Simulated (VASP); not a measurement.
Sr: single point with revPBE

Crystal: Sr.

```xyz
4
Lattice="4.2770 0.0000 0.0000 -2.1385 3.7040 0.0000 0.0000 0.0000 14.0009" Properties=species:S:1:pos:R:3 pbc="T T T"
Sr    2.1385    3.7040   14.0009
Sr    0.0000    0.0000    7.0005
Sr    0.0000    2.4694    3.5002
Sr    2.1385    1.2347   10.5007
```

This isn't the form of Sr at room conditions, which is fcc.

- Program: VASP 6.6.1
- Task: single point
- Functional: revPBE
- Potentials or basis: VASP PAW PBE potentials, release 64 (Sr_sv)
- Cutoff: 520 eV
- k mesh: 10 × 10 × 3
- Occupations: fermi-dirac, width 0.1 eV
- Spin: no spin polarisation
- Dipole correction: no
- Further INCAR settings: ALGO = Normal; EDIFF = 1e-06; NBANDS = 28

```
Pressure               : 0.5 GPa
Band gap on the k mesh : zero (bands 20 and 21 overlap by 0.13 eV)
```

Levels at points of the mesh, in eV from the Fermi level:
```csv
k point,band 16,band 17,band 18,band 19,band 20,band 21,band 22,band 23,band 24,band 25
"(0.00, 0.00, 0.00)",-18.54,-3.60,-2.67,-2.67,-1.08,0.04,1.29,1.30,2.25,2.25
"(0.50, 0.00, 0.00)",-18.57,-1.07,-0.77,-0.73,-0.56,0.07,0.23,0.33,0.35,1.19
```

Run time: 4.6 min on 1 thread of Oxide Virtual Turin-like Processor, with other jobs on the host, peak memory 0.35 GiB.

Caveat: the PAW data sets were made with another functional, which shifts forces and pressure a little.
